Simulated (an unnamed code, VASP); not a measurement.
## One calculation of BaSr2O2, two programs

```
CELL_PARAMETERS angstrom
0.00000 6.54035 3.91325
3.94551 0.00000 3.91325
3.94551 6.54035 0.00000
ATOMIC_POSITIONS crystal
Ba 0.50000 0.50000 0.50000
Sr 0.13164 0.86836 0.13164
Sr 0.86836 0.13164 0.86836
O 0.18909 0.18909 0.81091
O 0.81091 0.81091 0.18909
```

Alike in both runs: functional PBE; k mesh 4 × 4 × 4; occupations gaussian, width 0.1 eV; no spin polarisation.

The unnamed code relaxed the structure, and its values are those at the end. VASP's run is a single point on that final structure, the one shown.

```csv
,VASP,unnamed code
version,VASP 6.6.1,unnamed code
potentials or method,"VASP PAW PBE potentials, release 64 (Ba_sv, Sr_sv, O)","scalar-relativistic, plane waves, PAW"
plane-wave cutoff (eV),600,420
valence electrons in the cell,42,42
```

```tsv
	VASP	unnamed code	unnamed code less VASP
gap on the k mesh at the Fermi level (eV)	none	none	-
pressure (GPa)	0.8	0.2	-0.67
rms of the force components (eV/Å)	0.135	0.018	-0.1175
```

A gap of «none» marks a metal or a gap that the smearing closes. With one functional, cell and mesh, what is left measures potentials, basis and numerics.

Neither program's run includes spin-orbit coupling.

Time and hardware:

- unnamed code: 110 s of wall time on 1 thread of an Arm Neoverse V1, started by `dft run input.yaml --threads 1 --pin off --max-ram 2560MiB --backend cpu --events-out ev --progress --plain --runs-dir out`.

Each run was timed once on a host shared with other jobs, which can slow it. The unnamed code's time covers its whole relaxation, of 16 steps. The unnamed code was a development build. These times show the scale of the cost.
